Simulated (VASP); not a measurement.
Li2Se: G0W0 quasiparticle levels with PBE

The system is Li2Se.

```
CELL_PARAMETERS angstrom
0.00000 2.99352 2.99352
2.99352 0.00000 2.99352
2.99352 2.99352 0.00000
ATOMIC_POSITIONS crystal
Se 0.00000 0.00000 0.00000
Li 0.25000 0.25000 0.25000
Li 0.75000 0.75000 0.75000
```

- Program: VASP 6.6.1
- Task: G0W0 quasiparticle levels
- Functional: PBE
- Potentials or basis: VASP PAW PBE potentials, release 64 (Se_GW, Li_GW)
- Cutoff: 500 eV
- k mesh: 4 × 4 × 4
- Occupations: gaussian, width 0.01 eV
- Spin: no spin polarisation
- Dipole correction: no
- GW scheme: G0W0
- GW iterations: 1
- Cutoff of the response function: 150
- Frequency points: 96
- Empty bands: 71
- Further INCAR settings: ALGO = EVGW0; EDIFF = 1e-08; NBANDS = 75

The quasiparticle gap is 4.31 eV. The least direct quasiparticle gap is 4.91 eV. The band gap of the starting levels on the mesh is 2.96 eV and the least direct gap of the starting levels on the mesh is 3.41 eV.

It took 81 s on 1 thread of Intel(R) Xeon(R) 6975P-C (Granite Rapids), with other jobs on the host, peak memory 0.55 GiB.

Caveat: the k points lie up to 0.45 Å⁻¹ apart; bands, screening cutoff and mesh are small and nothing is extrapolated, so the quasiparticle values aren't converged; the structure was generated, so it needn't be the stable form of Li2Se.
